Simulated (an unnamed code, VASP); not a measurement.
**Two plane-wave programs on TiAl**

```xyz
2
Lattice="2.7764 0.0000 0.0000 0.0000 2.8621 0.0000 0.0000 0.0000 4.0418" Properties=species:S:1:pos:R:3 pbc="T T T"
Ti    1.3882    1.4311    2.4284
Al    0.0000    0.0000    3.6343
```

Alike in both runs: task relaxation of cell and atoms; functional PBE; k mesh 6 × 6 × 4; occupations gaussian, width 0.1 eV; no spin polarisation.

|  | VASP | unnamed code |
| --- | --- | --- |
| version | VASP 6.6.1 | unnamed code |
| potentials or method | VASP PAW PBE potentials, release 64 (Ti_sv, Al) | scalar-relativistic, plane waves, PAW |
| plane-wave cutoff (eV) | 600 | 420 |
| valence electrons in the cell | 15 | 15 |

VASP gave:

* gap on the k mesh at the Fermi level, each at its own relaxed structure (eV): none
* relaxed volume (Å³/atom): 16.27
* relaxed length of the cell vector where the two differ most in proportion (Å): 4.064

Task: Estimate the unnamed code's values.

Result: gap on the k mesh at the Fermi level, each at its own relaxed structure (eV): none; relaxed volume (Å³/atom): 16.24; relaxed length of the cell vector where the two differ most in proportion (Å): 4.083.

A gap of «none» marks a metal or a gap that the smearing closes.

The k mesh is coarse, so the values compare programs but aren't converged.

Run times:

- unnamed code: 8.9 s of wall time on 1 thread of an Intel Xeon Platinum 8488C (Sapphire Rapids), started by `dft run input.yaml --threads 1 --pin off --max-ram 2560MiB --backend cpu --events-out ev --progress --plain --runs-dir out`.

Each time is that of a single run on a shared host, so it is rough. The unnamed code's time covers its whole relaxation, of 6 steps. The unnamed code was a development build.
